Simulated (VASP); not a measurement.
Input of a VASP 6.6.1 run:

Contents of INCAR:

```
  ALGO = Normal
  DIPOL = 0.5 0.5 0.338
  EDIFF = 1E-7
  ENCUT = 520
  GGA = PE
  IDIPOL = 3
  ISIF = 2
  ISMEAR = 0
  LASPH = T
  LCHARG = F
  LDIPOL = T
  LREAL = F
  LWAVE = F
  NBANDS = 29
  NELM = 60
  PREC = Accurate
  SIGMA = 0.1
```

File KPOINTS:

```
k-points
0
Gamma
  10 7 1
```

File POSCAR:

```
Ir4O
1.0
    2.7367600872      0.0000000000      0.0000000000
    0.0000000000      3.8703632323      0.0000000000
    0.0000000000      0.0000000000     19.4599433740
Ir O
4 1
Direct
    0.5000000000      0.5000000000      0.2055504440
    0.0000000000      0.0000000000      0.2758682253
    0.5000000000      0.5000000000      0.3454282602
    0.0000000000      0.0000000000      0.4090424736
    0.3333333333      0.3750000000      0.4519657504
```

Potentials or basis: VASP PAW PBE potentials, release 64 (Ir, O).

The run is started by

```console
$ cat potpaw_PBE.64/Ir/POTCAR potpaw_PBE.64/O/POTCAR > POTCAR
$ mpirun -np 1 vasp_std > vasp.out
```

Task: What does it give for the band gap on the k mesh?

Result: Zero (bands 21 and 22 overlap by 0.78 eV).

Task: Predict the largest force.

Result: 2.253 eV/Å.

Forces in eV/Å, atoms in the order of the input:
```
Ir   0.066 -0.003  1.605
Ir  -0.424 -0.616 -2.125
Ir  -0.134  0.718 -0.102
Ir  -0.626 -0.794  0.451
O    1.118  0.696  0.171
```

Caveat: spin-orbit coupling is left out, which moves the levels of the heavy elements.

Time and hardware: the PBE single point behind this (5 atoms in its input) took 3.6 min (wall time) on one MPI rank of AMD EPYC 9R45 (Zen 5). The host was shared with other jobs.
